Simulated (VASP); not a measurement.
Set up this calculation in VASP 6.6.1, as the native input.

```
Task                   : single point
Functional             : PBE
Potentials or basis    : VASP PAW PBE potentials, release 64 (In_d, Rh_pv)
Cutoff                 : 400 eV
k mesh                 : 6 × 6 × 1
Occupations            : gaussian, width 0.1 eV
Spin                   : no spin polarisation
Dipole correction      : yes
Further INCAR settings : ALGO = Normal; EDIFF = 1e-06; NBANDS = 21; NELMDL = -8
```

The structure of InRh lies in POSCAR:

```
InRh
1.0
    4.4245984960      0.0000000000      0.0000000000
   -2.2122992480      3.8318146991      0.0000000000
    0.0000000000      0.0000000000     23.8000000000
In Rh
1 1
Direct
    0.0000000000      0.0000000000      0.2941176471
    0.6666666667      0.3333333333      0.2941176471
```

The cell was generated, and may not be a known phase.

One way to write it, as run:

INCAR

```
  ALGO = Normal
  DIPOL = 0.5 0.5 0.294
  EDIFF = 1E-6
  ENCUT = 400
  GGA = PE
  GGA_COMPAT = False
  IDIPOL = 3
  ISIF = 2
  ISMEAR = 0
  LASPH = True
  LCHARG = True
  LDIPOL = True
  LELF = True
  LREAL = False
  LVACPOTAV = True
  LVHAR = True
  LWAVE = False
  NBANDS = 21
  NELM = 120
  NELMDL = -8
  PREC = Accurate
  SIGMA = 0.1
```

KPOINTS

```
k-points
0
Gamma
  6 6 1
```

Potentials or basis: VASP PAW PBE potentials, release 64 (In_d, Rh_pv).

Command:

```sh
$ cat potpaw_PBE.64/In_d/POTCAR potpaw_PBE.64/Rh_pv/POTCAR > POTCAR
$ mpirun -np 1 vasp_std > vasp.out
```

Results of the run:

```yaml
Band_gap_on_the_k_mesh: zero (filled and empty bands overlap)
```

Caveat: spin-orbit coupling is left out, which moves the levels of the heavy elements.

Wall time 110 s on 1 thread of Intel Xeon 8481C, on a shared host, peak memory 0.38 GiB.
